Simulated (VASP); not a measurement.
# Sn (Fd-3m) in VASP: a series of runs

Sn is run at these levels: PBE; tasks: single point.

All numbers are computed with VASP 6.6.1; they aren't measurements. Logs are shortened: lines on timing, memory, paths and dates and some standing lists are left out, and cuts for length are marked.

### 1 The cell of the first run

Symmetry: Fd-3m, No. 227, cubic system. The conventional cell has a = 6.658 Å, b = 6.658 Å, c = 6.658 Å, α = 90.00°, β = 90.00°, γ = 90.00°. Within 3.8 Å of Sn (site symmetry -43m) lie 4 Sn at 2.88 Å.

This isn't the form of Sn at room conditions, which is tetragonal (white tin).

### 2 Single point, PBE (36.89 Å³/atom)

Contents of INCAR:

```
  PREC = Accurate
  ENCUT = 520
  EDIFF = 1E-6
  ISMEAR = -1
  SIGMA = 0.1
  LREAL = F
  LASPH = T
  NELM = 80
  ALGO = Normal
  ISIF = 2
  LWAVE = F
  LCHARG = T
  GGA = PE
  LELF = T
  LVHAR = T
  NBANDS = 21
```

Contents of KPOINTS:

```
Automatic mesh
0
Gamma
  14 14 14
```

Contents of POSCAR:

```
Sn
1.0
    0.0000000000      3.3289000152      3.3289000152
    3.3289000152      0.0000000000      3.3289000152
    3.3289000152      3.3289000152      0.0000000000
Sn
2
Direct
    0.5000000000      0.5000000000      0.5000000000
    0.7500000000      0.7500000000      0.7500000000
```

Potentials or basis: VASP PAW PBE potentials, release 64 (Sn_d).

On the command line:

```
$ cat potpaw_PBE.64/Sn_d/POTCAR > POTCAR
$ mpirun -np 1 vasp_std > vasp.out
```

OUTCAR:

```text
PREC = Accurate
   ENCUT = 520
   EDIFF = 1E-6
   ISMEAR = -1
   LREAL = F
   LASPH = T
   NELM = 80
   ISIF = 2
   GGA = PE

 ion  position               nearest neighbor table
   1  0.500  0.500  0.500-   2 2.88   2 2.88   2 2.88   2 2.88
   2  0.750  0.750  0.750-   1 2.88   1 2.88   1 2.88   1 2.88

  LATTYP: Found a face centered cubic cell.
 ALAT       =     6.6578000304

  Lattice vectors:

 A1 = (   0.0000000000,   3.3289000152,   3.3289000152)
 A2 = (   3.3289000152,   0.0000000000,   3.3289000152)
 A3 = (   3.3289000152,   3.3289000152,   0.0000000000)

Analysis of symmetry for initial positions (statically):
=====================================================================
 Subroutine PRICEL returns:
 Original cell was already a primitive cell.

 Routine SETGRP: Setting up the symmetry group for a
 face centered cubic supercell.

 Subroutine GETGRP returns: Found 48 space group operations
 (whereof 24 operations were pure point group operations)
 out of a pool of 48 trial point group operations.

The static configuration has the point symmetry T_d .
 The point group associated with its full space group is O_h .

Analysis of symmetry for dynamics (positions and initial velocities):
=====================================================================
 Subroutine PRICEL returns:
 Original cell was already a primitive cell.

 Routine SETGRP: Setting up the symmetry group for a
 face centered cubic supercell.

 Subroutine GETGRP returns: Found 48 space group operations
 (whereof 24 operations were pure point group operations)
 out of a pool of 48 trial point group operations.

The dynamic configuration has the point symmetry T_d .
 The point group associated with its full space group is O_h .

 Subroutine INISYM returns: Found 48 space group operations
 (whereof 24 operations are pure point group operations),
 and found     1 'primitive' translations

----------------------------------------------------------------------------------------

                                     Primitive cell

  volume of cell :      73.7789

  direct lattice vectors                    reciprocal lattice vectors
     0.000000000  3.328900015  3.328900015    -0.150199765  0.150199765  0.150199765
     3.328900015  0.000000000  3.328900015     0.150199765 -0.150199765  0.150199765
     3.328900015  3.328900015  0.000000000     0.150199765  0.150199765 -0.150199765

  length of vectors
     4.707775549  4.707775549  4.707775549     0.260153624  0.260153624  0.260153624

  position of ions in fractional coordinates (direct lattice)
     0.500000000  0.500000000  0.500000000
     0.750000000  0.750000000  0.750000000

  ion indices of the primitive-cell ions
   primitive index   ion index
                 1           1
                 2           2

----------------------------------------------------------------------------------------

 KPOINTS: Automatic mesh

Automatic generation of k-mesh.
 Grid dimensions read from file:
 generate k-points for:   14   14   14

 Generating k-lattice:

  Cartesian coordinates                     Fractional coordinates (reciprocal lattice)
    -0.010728555  0.010728555  0.010728555     0.071428571  0.000000000  0.000000000
     0.010728555 -0.010728555  0.010728555     0.000000000  0.071428571  0.000000000
     0.010728555  0.010728555 -0.010728555     0.000000000  0.000000000  0.071428571

  Length of vectors
     0.018582402  0.018582402  0.018582402

  Shift w.r.t. Gamma in fractional coordinates (k-lattice)
     0.000000000  0.000000000  0.000000000

 Subroutine IBZKPT returns following result:
 ===========================================

 Found    104 irreducible k-points:

 Following reciprocal coordinates:
            Coordinates               Weight
  0.000000  0.000000  0.000000      1.000000
  0.071429  0.000000  0.000000      8.000000
  0.142857  0.000000  0.000000      8.000000
  0.214286  0.000000  0.000000      8.000000
  0.285714  0.000000  0.000000      8.000000
  0.357143  0.000000  0.000000      8.000000
[... 16 lines left out ...]
  0.214286  0.142857  0.000000     24.000000
  0.285714  0.142857  0.000000     24.000000
 [... further k-points ...]
   k-points           NKPTS =    104   k-points in BZ     NKDIM =    104   number of bands    NBANDS=     21
   number of dos      NEDOS =    301   number of ions     NIONS =      2
   total plane-waves  NPLWV =  46656
   dimension x,y,z NGX =    36 NGY =   36 NGZ =   36
   dimension x,y,z NGXF=    72 NGYF=   72 NGZF=   72
   ions per type =               2
   NGX,Y,Z   is equivalent  to a cutoff of  12.71, 12.71, 12.71 a.u.
   NGXF,Y,Z  is equivalent  to a cutoff of  25.43, 25.43, 25.43 a.u.
 SYSTEM =  unknown system
   PREC   = accura    normal or accurate (medium, high low for compatibility)
   ISTART =      0    job   : 0-new  1-cont  2-samecut
   ICHARG =      2    charge: 1-file 2-atom 10-const
   ISPIN  =      1    spin polarized calculation?
   LNONCOLLINEAR =      F non collinear calculations
   LSORBIT =      F    spin-orbit coupling
   LASPH  =      T    aspherical Exc in radial PAW
   ENCUT  =  520.0 eV  38.22 Ry    6.18 a.u.   8.75  8.75  8.75*2*pi/ulx,y,z
   NELM   =     80;   NELMIN=  2; NELMDL= -5     # of ELM steps
   EDIFF  = 0.1E-05   stopping-criterion for ELM
   LREAL  =      F    real-space projection
   EDIFFG = 0.1E-04   stopping-criterion for IOM
   NSW    =      0    number of steps for IOM
   IBRION =     -1    ionic relax: 0-MD 1-quasi-New 2-CG
   NFREE  =      0    steps in history (QN), initial steepest desc. (CG)
   ISIF   =      2    stress and relaxation
   ISYM   =      2    0-nonsym 1-usesym 2-fastsym
   POTIM  = 0.5000    time-step for ionic-motion
   TEBEG  =    0.0;   TEEND  =   0.0 temperature during run
   PSTRESS=    0.0 pullay stress
   NELECT =      28.0000    total number of electrons
   NUPDOWN=      -1.0000    fix difference up-down
   EMIN   =  10.00;   EMAX   =-10.00  energy-range for DOS
   EFERMI =   0.00;   METHOD = LEGACY
   ISMEAR =    -1;   SIGMA  =   0.10  broadening in eV -4-tet -1-fermi 0-gaus
   EFERMI_NEDOS =   21; number of points for ismear=-14 and -15
   IALGO  =     38    algorithm
   IMIX   =      4    mixing-type and parameters
     AMIX     =   0.40;   BMIX     =  1.00
     AMIX_MAG =   1.60;   BMIX_MAG =  1.00
  volume/ion in A,a.u.               =      36.89       248.94
  Fermi-wavevector in a.u.,A,eV,Ry     =   1.185269  2.239833 19.114301  1.404862
  Thomas-Fermi vector in A             =   2.321466
   LORBIT       =      0    0 simple, 1 ext, 2 COOP (PROOUT), +10 PAW based schemes
   GGA     = PE    functional components
   LHFCALC =     F    Hartree Fock is set to
   AEXX    =    0.0000 exact exchange contribution
   IVDW    =     0    specifies the selected vdW correction
   LEPSILON=     F    determine dielectric tensor
   LRPA    =     F    only Hartree local field effects (RPA)
 non-spin polarized calculation
  energy-cutoff  :      520.00
  volume of cell :       73.78
 maximum number of plane-waves:      2012
   NGX = 17   NGY = 17   NGZ = 17

 number of electron      28.0000008 magnetization

 Free energy of the ion-electron system (eV)
  ---------------------------------------------------
  ext. energy  EPLUGINS =         0.00000000
  ---------------------------------------------------
  free energy    TOTEN  =        -7.69606885 eV

  energy without entropy =       -7.68998765  energy(sigma->0) =       -7.69302825

 E-fermi :   4.8812     XC(G=0):  -8.5448

 val. band max:        4.8532775130   @ k =   0.0714   0.0000   0.0000
 cond. band min:       4.9471101736   @ k =   0.0000   0.0000   0.0000
 fundamental gap:      0.0938326606
 Fermi energy:         4.8811859985

 k-point     1 :       0.0000    0.0000    0.0000
  band No.  band energies     occupation
      1     -16.6897      2.00000
      2     -16.6897      2.00000
      3     -16.6897      2.00000
      4     -16.6400      2.00000
      5     -16.6400      2.00000
      6     -16.3885      2.00000
[... 13 lines left out ...]
     20      12.6405      0.00000
     21      12.6405      0.00000

 k-point     2 :       0.0714    0.0000    0.0000
  band No.  band energies     occupation
      1     -16.6931      2.00000
      2     -16.6931      2.00000
      3     -16.6887      2.00000
      4     -16.6355      2.00000
      5     -16.6355      2.00000
      6     -16.4000      2.00000
[... 13 lines left out ...]
     20      12.2086      0.00000
     21      12.2086      0.00000

 k-point     3 :       0.1429    0.0000    0.0000
  band No.  band energies     occupation
      1     -16.7002      2.00000
      2     -16.7002      2.00000
      3     -16.6856      2.00000
      4     -16.6252      2.00000
      5     -16.6252      2.00000
      6     -16.4121      2.00000
[... 13 lines left out ...]
     20      11.7919      0.00000
     21      11.7919      0.00000

 k-point     4 :       0.2143    0.0000    0.0000
  band No.  band energies     occupation
      1     -16.7073      2.00000
      2     -16.7073      2.00000
      3     -16.6812      2.00000
      4     -16.6137      2.00000
      5     -16.6137      2.00000
      6     -16.4230      2.00000
[... 13 lines left out ...]
     20      11.6277      0.00000
     21      11.6277      0.00000

 k-point     5 :       0.2857    0.0000    0.0000
  band No.  band energies     occupation
      1     -16.7129      2.00000
      2     -16.7129      2.00000
      3     -16.6761      2.00000
      4     -16.6036      2.00000
      5     -16.6036      2.00000
      6     -16.4316      2.00000
[... 13 lines left out ...]
     20      11.7838      0.00000
     21      11.7838      0.00000

 k-point     6 :       0.3571    0.0000    0.0000
  band No.  band energies     occupation
      1     -16.7167      2.00000
      2     -16.7167      2.00000
      3     -16.6713      2.00000
      4     -16.5964      2.00000
      5     -16.5964      2.00000
      6     -16.4374      2.00000
[... 13 lines left out ...]
     20      12.2543      0.00000
     21      12.2543      0.00000

 k-point     7 :       0.4286    0.0000    0.0000
  band No.  band energies     occupation
      1     -16.7187      2.00000
      2     -16.7187      2.00000
      3     -16.6679      2.00000
      4     -16.5923      2.00000
      5     -16.5923      2.00000
      6     -16.4405      2.00000
[... 13 lines left out ...]
     20      12.9332      0.00000
     21      12.9332      0.00000
[... 291 lines left out ...]
      1     -16.7067      2.00000
      2     -16.7017      2.00000
      3     -16.6837      2.00000
      4     -16.6224      2.00000
      5     -16.6142      2.00000
      6     -16.4260      2.00000
[... 13 lines left out ...]
     20      11.3275      0.00000
     21      11.8068      0.00000

 k-point    21 :      -0.0714    0.0714    0.0000
  band No.  band energies     occupation
      1     -16.6992      2.00000
      2     -16.6947      2.00000
      3     -16.6882      2.00000
      4     -16.6315      2.00000
      5     -16.6266      2.00000
      6     -16.4133      2.00000
[... 13 lines left out ...]
     20      11.6725      0.00000
     21      12.0246      0.00000

 k-point    22 :       0.1429    0.1429    0.0000
  band No.  band energies     occupation
      1     -16.6988      2.00000
      2     -16.6988      2.00000
      3     -16.6955      2.00000
      4     -16.6272      2.00000
      5     -16.6089      2.00000
      6     -16.4409      2.00000
[... 13 lines left out ...]
     20      10.9660      0.00000
     21      12.8617      0.00000

 k-point    23 :       0.2143    0.1429    0.0000
  band No.  band energies     occupation
      1     -16.7078      2.00000
      2     -16.7040      2.00000
      3     -16.6898      2.00000
      4     -16.6188      2.00000
      5     -16.5953      2.00000
      6     -16.4561      2.00000
[... 13 lines left out ...]
     20      11.5470      0.00000
     21      12.7344      0.00000

 k-point    24 :       0.2857    0.1429    0.0000
  band No.  band energies     occupation
      1     -16.7176      2.00000
      2     -16.7100      2.00000
      3     -16.6800      2.00000
      4     -16.6082      2.00000
      5     -16.5830      2.00000
      6     -16.4681      2.00000
[... 13 lines left out ...]
     20      12.0560      0.00000
     21      12.7090      0.00000

 [... further k-points ...]

------------------------ aborting loop because EDIFF is reached ----------------------------------------

  FORCE on cell =-STRESS in cart. coord.  units (eV):
  Direction    XX          YY          ZZ          XY          YZ          ZX
  --------------------------------------------------------------------------------------
  -------------------------------------------------------------------------------------
  Total       -0.0319937     -0.0319937     -0.0319937      0.0000000      0.0000000     -0.0000000
  in kB       -0.6947726     -0.6947726     -0.6947726      0.0000000      0.0000000     -0.0000000
  external PRESSURE =      -0.6947726 kB  Pullay stress =       0.0000000 kB

 VOLUME and BASIS-vectors are now :
 -----------------------------------------------------------------------------
  energy-cutoff  :      520.00
  volume of cell :       73.78
      direct lattice vectors                 reciprocal lattice vectors
     0.000000000  3.328900015  3.328900015    -0.150199765  0.150199765  0.150199765
     3.328900015  0.000000000  3.328900015     0.150199765 -0.150199765  0.150199765
     3.328900015  3.328900015  0.000000000     0.150199765  0.150199765 -0.150199765

 POSITION                                       TOTAL-FORCE (eV/Angst)
 -----------------------------------------------------------------------------------
      3.32890      3.32890      3.32890        -0.000000     -0.000000     -0.000000
      4.99335      4.99335      4.99335         0.000000      0.000000      0.000000
 -----------------------------------------------------------------------------------
    total drift:                                0.000000      0.000000      0.000000

  FREE ENERGIE OF THE ION-ELECTRON SYSTEM (eV)
  ---------------------------------------------------
  free  energy   TOTEN  =        -7.6960688498 eV

  energy  without entropy=       -7.6899876520  energy(sigma->0) =       -7.69302825
```

Wall time 2 min (1 thread of AMD EPYC 7R13 (Zen 3), shared host); peak memory 0.25 GiB.

Results:

```
Free energy            : -7.6961 eV
Pressure               : -0.1 GPa
Band gap on the k mesh : zero (bands 14 and 15 overlap by 0.23 eV)
```

Caveat: spin-orbit coupling is left out, which moves the levels of the heavy elements.

### 3 Single point, PBE (38.37 Å³/atom)

This run uses another cell than the first one, of 38.37 Å³/atom.

Contents of INCAR:

```
SYSTEM = Sn
  PREC = Accurate
  ENCUT = 520
  EDIFF = 1E-6
  ISMEAR = -1
  SIGMA = 0.1
  LREAL = .False.
  LASPH = .True.
  NELM = 60
  ALGO = Normal
  ISIF = 2
  LWAVE = .False.
  LCHARG = .False.
  GGA = PE
  NBANDS = 21
```

Contents of KPOINTS:

```
Automatic mesh
0
Gamma
  14 14 14
  0 0 0
```

Contents of POSCAR:

```
Sn
1.0
    0.0000000000      3.3727063548      3.3727063548
    3.3727063548      0.0000000000      3.3727063548
    3.3727063548      3.3727063548      0.0000000000
Sn
2
Direct
    0.5000000000      0.5000000000      0.5000000000
    0.7500000000      0.7500000000      0.7500000000
```

Potentials or basis: VASP PAW PBE potentials, release 64 (Sn_d).

On the command line:

```
$ cat potpaw_PBE.64/Sn_d/POTCAR > POTCAR
$ mpirun -np 1 vasp_std > vasp.out
```

It took 93 s on 1 thread of AMD EPYC 7R13 (Zen 3), shared host; peak memory 0.26 GiB.

The run converged. Its results:

```
Free energy            : -7.6834 eV
Pressure               : -1.3 GPa
Band gap on the k mesh : zero (bands 14 and 15 overlap by 0.30 eV)
```

Levels at points of the mesh, in eV from the Fermi level:
```csv
k point,band 11,band 12,band 13,band 14,band 15,band 16,band 17,band 18
"(0.00, 0.00, 0.00)",-9.88,-1.42,0.08,0.08,0.08,2.13,2.13,2.13
"(0.50, 0.00, 0.00)",-8.48,-5.92,-0.95,-0.95,-0.21,3.17,3.17,5.69
"(0.50, 0.50, 0.00)",-7.16,-7.16,-2.11,-2.11,0.93,0.93,7.00,7.00
```

Caveat: spin-orbit coupling is left out, which moves the levels of the heavy elements.

The gap in the log of VASP goes by the Fermi energy; the results here count the filled bands.